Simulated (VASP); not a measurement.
A run of VASP 6.6.1:

Contents of INCAR:

```
PREC     = Accurate       # precision mode
ENCUT    = 520            # plane-wave cutoff, eV
EDIFF    = 1E-6           # SCF threshold, eV
ISMEAR   = 0              # smearing method
SIGMA    = 0.1            # smearing width, eV
LREAL    = False          # projectors in reciprocal space
LASPH    = True           # aspherical terms in the spheres
NELM     = 100            # most SCF steps
ALGO     = Normal         # electronic algorithm
ISIF     = 2              # what is computed and relaxed
LWAVE    = False          # write WAVECAR
LCHARG   = True           # write CHGCAR
GGA      = PE             # functional
LELF     = True           # ELF
LVHAR    = True         
NBANDS   = 12             # bands
```

File KPOINTS:

```
regular mesh
0
Gamma
  6 6 6
```

Contents of POSCAR:

```
Be2H3
1.0
    2.2796534500      1.3161585300      1.8409005900
   -2.2796534500      1.3161585300      1.8409005900
    0.0000000000     -2.6323170600      1.8409005900
Be H
2 3
Direct
    0.2599999900      0.2599999900      0.2599999900
    0.7400000100      0.7400000100      0.7400000100
    0.0000000000      0.2500000000      0.7500000000
    0.7500000000      0.0000000000      0.2500000000
    0.2500000000      0.7500000000      0.0000000000
```

Potentials or basis: VASP PAW PBE potentials, release 64 (Be, H).

Command:

```console
$ cat potpaw_PBE.64/Be/POTCAR potpaw_PBE.64/H/POTCAR > POTCAR
$ mpirun -np 1 vasp_std > vasp.out
```

Hardware: 1 thread of Intel Xeon 8481C, with other jobs on the host.

Question: How long does it take, and how much memory?

Answer: It took 5.3 s on 1 thread of Intel Xeon 8481C, on a shared host, peak memory 0.14 GiB. Counts: scf iterations 12, k points 32.
